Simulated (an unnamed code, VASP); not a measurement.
# TiZn3: VASP beside the unnamed code

INCAR

```
ALGO = Normal ; EDIFF = 1E-7
ENCUT = 520 ; GGA = CA
ISIF = 2 ; ISMEAR = -1
LASPH = True ; LCHARG = False
LREAL = False ; LWAVE = False
NBANDS = 32 ; NELM = 60
PREC = Accurate ; SIGMA = 0.05
```

The input KPOINTS:

```
k-points
0
Gamma
  9 9 9
```

The input POSCAR:

```
TiZn3
1.0
    3.9322000000      0.0393220000      0.0393220000
    0.0393220000      3.9322000000      0.0393220000
    0.0393220000      0.0393220000      3.9322000000
Ti Zn
1 3
Direct
    0.0000000000      0.0000000000      0.0000000000
    0.0000000000      0.5000000000      0.5000000000
    0.5000000000      0.0000000000      0.5000000000
    0.5000000000      0.5000000000      0.0000000000
```

Input for the unnamed code:

```yaml
crystal:
  lattice:
    - [3.9322, 0.039322, 0.039322]
    - [0.039322, 3.9322, 0.039322]
    - [0.039322, 0.039322, 3.9322]
  atoms:
    - { symbol: Ti, position: [0.0, 0.0, 0.0] }
    - { symbol: Zn, position: [0.0, 0.5, 0.5] }
    - { symbol: Zn, position: [0.5, 0.0, 0.5] }
    - { symbol: Zn, position: [0.5, 0.5, 0.0] }
kpoints:
  mp_grid: { grid: [9, 9, 9] }
  band_path:
    path:
      - [0.0, 0.0, 0.0]
      - [0.5, 0.5, 0.5]
      - [0.5193194925, 0.4806805075, 0.5]
      - [0.5, -0.4806805075, 0.4806805075]
      - [0.5, 0.0, 0.0]
      - [0.0, 0.0, 0.0]
      - [0.4903402537, -0.4903402537, 0.0]
      - [0.5096597463, 0.0, 0.4903402537]
      - [0.5, 0.0, 0.5]
    npoints: 5
scf:
  occupations: { method: fermi_dirac, width: 0.05 }
hamiltonian:
  xc: lda
  pseudopotentials: { kind: all_electron, lapw: { basis_error: 0.001 } }
output:
  forces: true
  stress: true
  eigenvalues: true
```

Change from the starting cell: equal xy, yz and zx shear strains of +2 %.

Alike in both runs: task single point; functional LDA; k mesh 9 × 9 × 9; occupations fermi-dirac, width 0.05 eV; no spin polarisation.

```csv
,VASP,unnamed code
version,VASP 6.6.1,unnamed code
potentials or method,"VASP PAW LDA potentials, release 64 (Ti_sv, Zn), cutoff 520 eV","all-electron LAPW, scalar-relativistic"
```

```tsv
	VASP	unnamed code	unnamed code less VASP
pressure (GPa)	-9.3	-9.8	-0.51
traceless stress, the component that is largest in VASP (GPa)	-1.32	-1.30	+0.020
```

LDA's correlation is that of Perdew and Zunger in VASP and of Perdew and Wang (1992) in the unnamed code. The unnamed code ran all-electron here, and VASP with PAW potentials.

Run times:

- unnamed code: 72 s of wall time on 1 thread of an Arm Neoverse V2, started by `dft run input.yaml --threads 1 --pin off --max-ram 4096MiB --backend cpu --events-out ev --progress --plain --runs-dir out`.

Each run was timed once on a host shared with other jobs, which can slow it. A time includes anything else that the run computed. The unnamed code was a development build.
